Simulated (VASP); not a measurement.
As2Se, 3 atoms in the cell. The structure is monoclinic, space group C2/m (No. 12). Conventional cell: a = 6.965 Å, b = 3.787 Å, c = 4.959 Å, α = 90.00°, β = 95.88°, γ = 90.00°. Within 3.4 Å of As (site symmetry m) lie 3 As at 2.58 to 2.70 Å and 3 Se at 2.72 to 3.19 Å. Within 3.6 Å of Se (site symmetry 2/m) lie 6 As at 2.72 to 3.19 Å. The cell was generated, and may not be a known phase.

| Quantity | Value |
| --- | --- |
| Program | VASP 6.6.1 |
| Task | single point |
| Functional | PBE |
| Potentials or basis | VASP PAW PBE potentials, release 64 (As, Se) |
| Cutoff | 500 eV |
| k mesh | 6 × 6 × 4 |
| Occupations | gaussian, width 0.1 eV |
| Spin | no spin polarisation |
| Dipole correction | no |
| Further INCAR settings | ALGO = Normal; EDIFF = 1e-06; NBANDS = 15 |

Potentials or basis: VASP PAW PBE potentials, release 64 (As, Se).

Run with:

```sh
$ cat potpaw_PBE.64/As/POTCAR potpaw_PBE.64/Se/POTCAR > POTCAR
$ mpirun -np 1 vasp_std > vasp.out
```

Hardware: 1 thread of Intel Xeon 8481C, with other jobs on the host.

**Question.** Estimate the wall time of this run.

**Answer.** Run time: 62 s on 1 thread of Intel Xeon 8481C, with other jobs on the host, peak memory 0.2 GiB. Counts: scf iterations 12, k points 47.
